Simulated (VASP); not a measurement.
Set up this calculation in VASP 6.6.1, as the native input.

```
Task                   : dielectric tensor
Functional             : r2SCAN
Potentials or basis    : VASP PAW PBE potentials, release 64 (Ga_d, N)
Cutoff                 : 520 eV
k mesh                 : 8 × 8 × 8
Occupations            : gaussian, width 0.01 eV
Spin                   : no spin polarisation
Dipole correction      : no
Further INCAR settings : ALGO = Normal; EDIFF = 1e-08
```

The structure of GaN lies in POSCAR:

```
GaN
1.0
    0.0000000000      2.2939315919      2.1991652385
    2.2939315919      0.0000000000      2.1991652385
    2.2939315919      2.2939315919      0.0000000000
Ga N
1 1
Direct
    0.0000000000      0.0000000000      0.0000000000
    0.2500000000      0.2500000000      0.2500000000
```

This cell differs from its parent crystal: epitaxial xy strain +2.0%.

One way to write it, as run:

INCAR

```
PREC = Accurate
ENCUT = 520
EDIFF = 1E-8
ISMEAR = 0
SIGMA = 0.01
LREAL = F
LASPH = T
NELM = 60
ALGO = Normal
ISIF = 2
LWAVE = F
LCHARG = F
METAGGA = R2SCAN
LMIXTAU = T
LCALCEPS = T
```

KPOINTS

```
Automatic mesh
0
Gamma
  8 8 8
```

Potentials or basis: VASP PAW PBE potentials, release 64 (Ga_d, N).

Launch:

```bash
$ cat potpaw_PBE.64/Ga_d/POTCAR potpaw_PBE.64/N/POTCAR > POTCAR
$ mpirun -np 1 vasp_std > vasp.out
```

It gave:

```json
{
  "Band gap on the k mesh": "1.92 eV",
  "Electronic dielectric tensor (diagonal)": "5.53, 5.53, 5.45",
  "Born charges (mean of the diagonal)": "Ga +2.68; N -2.68 e"
}
```

Caveat: the cell differs from its parent crystal (epitaxial xy strain +2.0%); the structure was generated, so it needn't be the stable form of GaN.

Wall time 14 min on 1 thread of Intel(R) Xeon(R) 6975P-C (Granite Rapids), with other jobs on the host, peak memory 0.42 GiB.
